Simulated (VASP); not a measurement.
## Si15O32 (a cell with a defect): single point with PBE

Si15O32 (a cell with a defect):

```
Si O
1.0
   -10.08000    0.00000    0.00000
     0.00000   -8.74000    0.00000
     0.00000    0.00000    8.24000
Si O
15 32
Direct
  0.48180 0.29072 0.56994
  0.50498 0.62701 0.43149
  0.47317 0.33333 0.93299
  0.49669 0.65801 0.05406
  0.27779 0.84548 0.57421
  0.25236 0.86087 0.96421
  0.23418 0.19146 0.10701
  0.01959 0.32339 0.55012
  0.01778 0.67428 0.43797
  0.00192 0.34181 0.92980
  0.99559 0.68300 0.04883
  0.75089 0.81345 0.55342
  0.75344 0.15471 0.42719
  0.74002 0.84596 0.93048
  0.74373 0.18666 0.04638
  0.49992 0.59720 0.23966
  0.42634 0.27327 0.75201
  0.45497 0.46159 0.50666
  0.51106 0.51348 0.92870
  0.40470 0.76318 0.49898
  0.38537 0.13324 0.46233
  0.60848 0.78516 0.02311
  0.59425 0.22622 0.98843
  0.22387 0.25352 0.32404
  0.27793 0.87634 0.76609
  0.29206 0.06510 0.55167
  0.27786 0.01845 0.06980
  0.12724 0.19268 0.41686
  0.14620 0.78135 0.49079
  0.34640 0.31256 0.05723
  0.35172 0.73459 0.03226
  0.98909 0.68977 0.24653
  0.05342 0.31184 0.74082
  0.04580 0.49104 0.47771
  0.03899 0.51315 0.98650
  0.89805 0.73635 0.54902
  0.88789 0.22919 0.50898
  0.10106 0.81018 0.98772
  0.08590 0.22467 0.04802
  0.74901 0.21294 0.24200
  0.71046 0.86039 0.73692
  0.74984 0.96985 0.44291
  0.78070 0.01161 0.00392
  0.62556 0.22502 0.52805
  0.65144 0.68095 0.48472
  0.84660 0.30151 0.95238
  0.85691 0.72292 0.96281
```

```yaml
Program: VASP 6.6.1
Task: single point
Functional: PBE
Potentials_or_basis: VASP PAW PBE potentials, release 64 (Si, O)
Cutoff: 520 eV
k_mesh: 1 × 1 × 2
Occupations: gaussian, width 0.05 eV
Spin: no spin polarisation
```

```
Largest force : 0.560 eV/Å
```

Forces in eV/Å, atoms in the order of the input:
```
Si   0.092 -0.104  0.086
Si   0.136 -0.115  0.081
Si   0.036  0.018  0.114
Si   0.126 -0.051  0.014
Si   0.000 -0.087 -0.007
Si   0.092  0.072 -0.091
Si  -0.031 -0.026  0.066
Si  -0.124  0.012 -0.004
Si  -0.109 -0.056  0.002
Si  -0.065  0.018 -0.042
Si   0.010  0.077  0.017
Si  -0.095 -0.001  0.059
Si   0.007  0.101  0.037
Si   0.026  0.021  0.018
Si  -0.071  0.031 -0.004
O   -0.034 -0.006 -0.073
O   -0.158  0.017 -0.083
O   -0.061  0.076  0.063
O   -0.050  0.007  0.039
O   -0.111 -0.029 -0.053
O   -0.100 -0.237 -0.291
O    0.033 -0.153 -0.073
O    0.078  0.016 -0.045
O   -0.204 -0.244 -0.419
O    0.035 -0.045  0.065
O    0.263  0.283  0.406
O   -0.012 -0.043 -0.034
O    0.187  0.215  0.235
O    0.031  0.005 -0.007
O   -0.002  0.074 -0.007
O    0.022  0.180 -0.026
O   -0.009  0.061 -0.039
O   -0.007  0.001  0.040
O    0.008  0.009  0.001
O   -0.039 -0.035 -0.069
O    0.113 -0.002  0.035
O    0.055 -0.033  0.036
O   -0.021 -0.113 -0.038
O   -0.041 -0.001 -0.055
O   -0.077  0.007  0.032
O   -0.028  0.011 -0.005
O   -0.023  0.002 -0.015
O   -0.043  0.053 -0.056
O   -0.005 -0.031 -0.045
O   -0.034  0.007  0.044
O    0.035 -0.017  0.007
O    0.166  0.056  0.089
```

Levels at points of the mesh, in eV from the Fermi level:
```
           k point  band 121  band 122  band 123  band 124  band 125  band 126  band 127  band 128  band 129  band 130
(0.00, 0.00, 0.00)     -0.54     -0.52     -0.41     -0.27     -0.13      0.14      4.68      4.86      5.17      6.46
(0.00, 0.00, 0.50)     -0.66     -0.56     -0.50     -0.32     -0.25      0.13      4.64      5.09      5.52      6.04
```

It took 12 min on 1 thread of Oxide Virtual Turin-like Processor (shared host), peak memory 0.68 GiB.

Caveat: the k points lie up to 0.72 Å⁻¹ apart; the cell carries a net charge on a neutralising background, which shifts energy and pressure; the cell is charged against a uniform background, so pressure and absolute levels hang on convention.
